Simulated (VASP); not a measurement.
# HfO2 (R3m) in VASP: further runs

HfO2 is run at these levels: LDA; tasks: electric field gradients.

Everything below comes from runs of VASP 6.6.1. Logs are shortened: lines on timing, memory, paths and dates and some standing lists are left out, and cuts for length are marked.

**1. The cell of the first run**

It takes space group R3m (No. 160, trigonal). Conventional cell: a = 3.617 Å, b = 3.617 Å, c = 8.859 Å, α = 90.00°, β = 90.00°, γ = 120.00°. Hf (site symmetry 3m) has 4 O at 1.68 to 2.14 Å within 2.2 Å. Within 2.2 Å of O (site symmetry 3m) lie 1 Hf at 1.68 Å. Within 2.8 Å of O (site symmetry 3m) lie 4 Hf at 2.14 to 2.48 Å and 6 O at 2.41 to 2.72 Å.

**2. Electric field gradients, LDA (shortest bond scaled by 0.76)**

Contents of INCAR:

```
PREC = Accurate
ENCUT = 520
EDIFF = 1E-8
ISMEAR = -1
SIGMA = 0.03
LREAL = False
LASPH = True
NELM = 120
ALGO = Normal
ISIF = 2
LWAVE = False
LCHARG = False
GGA = CA
LEFG = True
NBANDS = 18
GGA_COMPAT = False
```

Contents of KPOINTS:

```
Automatic mesh
0
Gamma
  8 8 8
```

Contents of POSCAR:

```
HfO2
1.0
    0.0000000000      2.5575000000      2.5575000000
    2.5575000000      0.0000000000      2.5575000000
    2.5575000000      2.5575000000      0.0000000000
Hf O
1 2
Direct
   -0.0900000000      0.0300000000      0.0300000000
    0.3400000000      0.2200000000      0.2200000000
    0.7500000000      0.7500000000      0.7500000000
```

Potentials or basis: VASP PAW LDA potentials, release 64 (Hf_pv, O).

On the command line:

```bash
$ cat potpaw_LDA.64/Hf_pv/POTCAR potpaw_LDA.64/O/POTCAR > POTCAR
$ mpirun -np 1 vasp_std > vasp.out
```

OUTCAR:

```text
PREC = Accurate
   ENCUT = 520
   EDIFF = 1E-8
   ISMEAR = -1
   LREAL = False
   LASPH = True
   NELM = 120
   ISIF = 2
   GGA = CA

 ion  position               nearest neighbor table
   1  0.910  0.030  0.030-   2 1.68   3 2.14   3 2.14   3 2.14   2 2.44   2 2.44   2 2.44   3 2.48

   2  0.340  0.220  0.220-   1 1.68   1 2.44   1 2.44   1 2.44
   3  0.750  0.750  0.750-   1 2.14   1 2.14   1 2.14   1 2.48

  LATTYP: Found a face centered cubic cell.
 ALAT       =     5.1150000000

  Lattice vectors:

 A1 = (   0.0000000000,   2.5575000000,   2.5575000000)
 A2 = (   2.5575000000,   0.0000000000,   2.5575000000)
 A3 = (   2.5575000000,   2.5575000000,   0.0000000000)

Analysis of symmetry for initial positions (statically):
=====================================================================
 Subroutine PRICEL returns:
 Original cell was already a primitive cell.

 Routine SETGRP: Setting up the symmetry group for a
 face centered cubic supercell.

 Subroutine GETGRP returns: Found  6 space group operations
 (whereof  6 operations were pure point group operations)
 out of a pool of 48 trial point group operations.

The static configuration has the point symmetry C_3v.

Analysis of symmetry for dynamics (positions and initial velocities):
=====================================================================
 Subroutine PRICEL returns:
 Original cell was already a primitive cell.

 Routine SETGRP: Setting up the symmetry group for a
 face centered cubic supercell.

 Subroutine GETGRP returns: Found  6 space group operations
 (whereof  6 operations were pure point group operations)
 out of a pool of 48 trial point group operations.

The dynamic configuration has the point symmetry C_3v.

 Subroutine INISYM returns: Found  6 space group operations
 (whereof  6 operations are pure point group operations),
 and found     1 'primitive' translations

----------------------------------------------------------------------------------------

                                     Primitive cell

  volume of cell :      33.4562

  direct lattice vectors                    reciprocal lattice vectors
     0.000000000  2.557500000  2.557500000    -0.195503421  0.195503421  0.195503421
     2.557500000  0.000000000  2.557500000     0.195503421 -0.195503421  0.195503421
     2.557500000  2.557500000  0.000000000     0.195503421  0.195503421 -0.195503421

  length of vectors
     3.616851186  3.616851186  3.616851186     0.338621859  0.338621859  0.338621859

  position of ions in fractional coordinates (direct lattice)
     0.910000000  0.030000000  0.030000000
     0.340000000  0.220000000  0.220000000
     0.750000000  0.750000000  0.750000000

  ion indices of the primitive-cell ions
   primitive index   ion index
                 1           1
                 2           2
                 3           3

----------------------------------------------------------------------------------------

 KPOINTS: Automatic mesh

Automatic generation of k-mesh.
 Grid dimensions read from file:
 generate k-points for:    8    8    8

 Generating k-lattice:

  Cartesian coordinates                     Fractional coordinates (reciprocal lattice)
    -0.024437928  0.024437928  0.024437928     0.125000000  0.000000000  0.000000000
     0.024437928 -0.024437928  0.024437928     0.000000000  0.125000000  0.000000000
     0.024437928  0.024437928 -0.024437928     0.000000000  0.000000000  0.125000000

  Length of vectors
     0.042327732  0.042327732  0.042327732

  Shift w.r.t. Gamma in fractional coordinates (k-lattice)
     0.000000000  0.000000000  0.000000000

 Subroutine IBZKPT returns following result:
 ===========================================

 Found     65 irreducible k-points:

 Following reciprocal coordinates:
            Coordinates               Weight
  0.000000  0.000000  0.000000      1.000000
  0.125000  0.000000  0.000000      2.000000
  0.000000  0.125000  0.000000      6.000000
  0.250000  0.000000  0.000000      2.000000
  0.000000  0.250000  0.000000      6.000000
  0.375000  0.000000  0.000000      2.000000
[... 16 lines left out ...]
 -0.250000  0.125000  0.000000      6.000000
  0.000000 -0.250000  0.125000     12.000000
 [... further k-points ...]
   k-points           NKPTS =     65   k-points in BZ     NKDIM =     65   number of bands    NBANDS=     18
   number of dos      NEDOS =    301   number of ions     NIONS =      3
   total plane-waves  NPLWV =  21952
   dimension x,y,z NGX =    28 NGY =   28 NGZ =   28
   dimension x,y,z NGXF=    56 NGYF=   56 NGZF=   56
   ions per type =               1   2
   NGX,Y,Z   is equivalent  to a cutoff of  12.87, 12.87, 12.87 a.u.
   NGXF,Y,Z  is equivalent  to a cutoff of  25.74, 25.74, 25.74 a.u.
 SYSTEM =  unknown system
   PREC   = accura    normal or accurate (medium, high low for compatibility)
   ISTART =      0    job   : 0-new  1-cont  2-samecut
   ICHARG =      2    charge: 1-file 2-atom 10-const
   ISPIN  =      1    spin polarized calculation?
   LNONCOLLINEAR =      F non collinear calculations
   LSORBIT =      F    spin-orbit coupling
   LASPH  =      T    aspherical Exc in radial PAW
   ENCUT  =  520.0 eV  38.22 Ry    6.18 a.u.   6.72  6.72  6.72*2*pi/ulx,y,z
   NELM   =    120;   NELMIN=  2; NELMDL= -5     # of ELM steps
   EDIFF  = 0.1E-07   stopping-criterion for ELM
   LREAL  =      F    real-space projection
   EDIFFG = 0.1E-06   stopping-criterion for IOM
   NSW    =      0    number of steps for IOM
   IBRION =     -1    ionic relax: 0-MD 1-quasi-New 2-CG
   NFREE  =      0    steps in history (QN), initial steepest desc. (CG)
   ISIF   =      2    stress and relaxation
   ISYM   =      2    0-nonsym 1-usesym 2-fastsym
   POTIM  = 0.5000    time-step for ionic-motion
   TEBEG  =    0.0;   TEEND  =   0.0 temperature during run
   PSTRESS=    0.0 pullay stress
   NELECT =      22.0000    total number of electrons
   NUPDOWN=      -1.0000    fix difference up-down
   EMIN   =  10.00;   EMAX   =-10.00  energy-range for DOS
   EFERMI =   0.00;   METHOD = LEGACY
   ISMEAR =    -1;   SIGMA  =   0.03  broadening in eV -4-tet -1-fermi 0-gaus
   EFERMI_NEDOS =   21; number of points for ismear=-14 and -15
   IALGO  =     38    algorithm
   IMIX   =      4    mixing-type and parameters
     AMIX     =   0.40;   BMIX     =  1.00
     AMIX_MAG =   1.60;   BMIX_MAG =  1.00
  volume/ion in A,a.u.               =      11.15        75.26
  Fermi-wavevector in a.u.,A,eV,Ry     =   1.423607  2.690227 27.574337  2.026657
  Thomas-Fermi vector in A             =   2.544186
   LORBIT       =      0    0 simple, 1 ext, 2 COOP (PROOUT), +10 PAW based schemes
   GGA     = CA    functional components
   LHFCALC =     F    Hartree Fock is set to
   AEXX    =    0.0000 exact exchange contribution
   IVDW    =     0    specifies the selected vdW correction
   LEPSILON=     F    determine dielectric tensor
   LRPA    =     F    only Hartree local field effects (RPA)
 non-spin polarized calculation
  energy-cutoff  :      520.00
  volume of cell :       33.46
 maximum number of plane-waves:       934
   NGX = 13   NGY = 13   NGZ = 13

 number of electron      21.9999997 magnetization

 Free energy of the ion-electron system (eV)
  ---------------------------------------------------
  ext. energy  EPLUGINS =         0.00000000
  ---------------------------------------------------
  free energy    TOTEN  =       -31.22575839 eV

  energy without entropy =      -31.22575839  energy(sigma->0) =      -31.22575839

 E-fermi :   4.3114     XC(G=0): -12.0802

 val. band max:        3.6168266591   @ k =   0.5000   0.5000   0.0000
 cond. band min:       7.5555332297   @ k =   0.1250  -0.3750   0.2500
 fundamental gap:      3.9387065705
 Fermi energy:         4.3113550143

 k-point     1 :       0.0000    0.0000    0.0000
  band No.  band energies     occupation
      1     -26.1522      2.00000
      2     -25.3142      2.00000
      3     -25.3142      2.00000
      4     -14.4110      2.00000
      5     -11.9331      2.00000
      6      -1.5155      2.00000
[... 10 lines left out ...]
     17      14.4140      0.00000
     18      17.0088      0.00000
[... 463 lines left out ...]
 k-point    24 :       0.0000   -0.2500    0.1250
  band No.  band energies     occupation
      1     -26.2364      2.00000
      2     -25.5642      2.00000
      3     -25.3718      2.00000
      4     -13.5428      2.00000
      5     -12.2086      2.00000
      6      -1.5346      2.00000
[... 10 lines left out ...]
     17      15.1821      0.00000
     18      16.0306      0.00000

 [... further k-points ...]

------------------------ aborting loop because EDIFF is reached ----------------------------------------

  FORCE on cell =-STRESS in cart. coord.  units (eV):
  Direction    XX          YY          ZZ          XY          YZ          ZX
  --------------------------------------------------------------------------------------
  -------------------------------------------------------------------------------------
  Total        3.4524265      3.4524265      3.4524265     -5.1986955      5.1986955     -5.1986955
  in kB      165.3324496    165.3324496    165.3324496   -248.9591189    248.9591189   -248.9591189
  external PRESSURE =     165.3324496 kB  Pullay stress =       0.0000000 kB

 VOLUME and BASIS-vectors are now :
 -----------------------------------------------------------------------------
  energy-cutoff  :      520.00
  volume of cell :       33.46
      direct lattice vectors                 reciprocal lattice vectors
     0.000000000  2.557500000  2.557500000    -0.195503421  0.195503421  0.195503421
     2.557500000  0.000000000  2.557500000     0.195503421 -0.195503421  0.195503421
     2.557500000  2.557500000  0.000000000     0.195503421  0.195503421 -0.195503421

 POSITION                                       TOTAL-FORCE (eV/Angst)
 -----------------------------------------------------------------------------------
      0.15345      2.40405      2.40405        -5.599399      5.599399      5.599399
      1.12530      1.43220      1.43220         6.617503     -6.617503     -6.617503
      3.83625      3.83625      3.83625        -1.018104      1.018104      1.018104
 -----------------------------------------------------------------------------------
    total drift:                               -0.000029      0.000028      0.000028

  FREE ENERGIE OF THE ION-ELECTRON SYSTEM (eV)
  ---------------------------------------------------
  free  energy   TOTEN  =       -31.2257583854 eV

  energy  without entropy=      -31.2257583854  energy(sigma->0) =      -31.22575839

 Electric field gradients (V/A^2)
---------------------------------------------------------------------
 ion       V_xx      V_yy      V_zz      V_xy      V_xz      V_yz
---------------------------------------------------------------------
   1      -0.000     0.000     0.000   172.467   172.467  -172.468
   2       0.002    -0.001    -0.001     6.557     6.557    -6.555
   3       0.000    -0.000    -0.000    22.814    22.814   -22.816
---------------------------------------------------------------------

 Electric field gradients after diagonalization (V/A^2)
 (convention: |V_zz| > |V_xx| > |V_yy|)
----------------------------------------------------------------------
 ion       V_xx      V_yy      V_zz     asymmetry (V_yy - V_xx)/ V_zz
----------------------------------------------------------------------
   1     172.468   172.467  -344.935       0.000
   2       6.559     6.554   -13.113       0.000
   3      22.816    22.813   -45.629       0.000
----------------------------------------------------------------------

           NMR quadrupolar parameters

 Cq : quadrupolar parameter    Cq=e*Q*V_zz/h
 eta: asymmetry parameters     (V_yy - V_xx)/ V_zz
 Q  : nuclear electric quadrupole moment in mb (millibarn)
----------------------------------------------------------------------
 ion       Cq(MHz)       eta       Q (mb)
----------------------------------------------------------------------
   1      -0.834       0.000       1.000
   2      -0.032       0.000       1.000
   3      -0.110       0.000       1.000
----------------------------------------------------------------------
```

Run time: 36 s. Hardware: 1 thread of Intel Xeon (Emerald Rapids), shared host; peak memory 0.16 GiB.

What came out:

```yaml
Free_energy: -31.2258 eV
Pressure: 16.5 GPa
Largest_force: 11.462 eV/Å
Band_gap_on_the_k_mesh: 3.94 eV (least direct gap 4.15 eV)
Largest_electric_field_gradient_by_atom: Hf -344.9; O -13.1, -45.6 V/Å²
```

Forces on the atoms (eV/Å):
```
Hf  -5.599  5.599  5.599
O    6.618 -6.618 -6.618
O   -1.018  1.018  1.018
```

Levels at points of the mesh, in eV from the valence-band top:
| k point | band 8 | band 9 | band 10 | band 11 | band 12 | band 13 | band 14 | band 15 |
| --- | --- | --- | --- | --- | --- | --- | --- | --- |
| (0.00, 0.00, 0.00) | -4.66 | -1.71 | -1.71 | -0.42 | 5.18 | 5.50 | 5.50 | 9.81 |
| (0.50, 0.00, 0.00) | -3.79 | -2.58 | -2.58 | -1.79 | 4.84 | 5.38 | 5.38 | 8.55 |
| (0.00, 0.50, 0.00) | -3.10 | -2.46 | -1.69 | -1.69 | 4.84 | 5.53 | 6.28 | 9.38 |
| (0.50, 0.50, 0.00) | -3.48 | -2.50 | -1.03 | 0.00 | 4.15 | 5.45 | 7.03 | 7.03 |

Electric field gradients, principal values (V/Å²):
```tsv
atom	least	middle	greatest (by size)
1 Hf	172.467	172.468	-344.935
2 O	6.554	6.559	-13.113
3 O	22.813	22.816	-45.629
```

Caveat: the cell differs from its parent crystal (shortest bond scaled by 0.76); the cell stands under pressure; without QUAD_EFG the Cq values of the log hold for a quadrupole moment of 1 mb, not for the nuclei; spin-orbit coupling is left out, which moves the levels of the heavy elements; forces of over 1 eV/Å act on the atoms, so gaps and moduli don't describe the material at rest. A k mesh can miss the band edges.

[end of part 1 of 2]
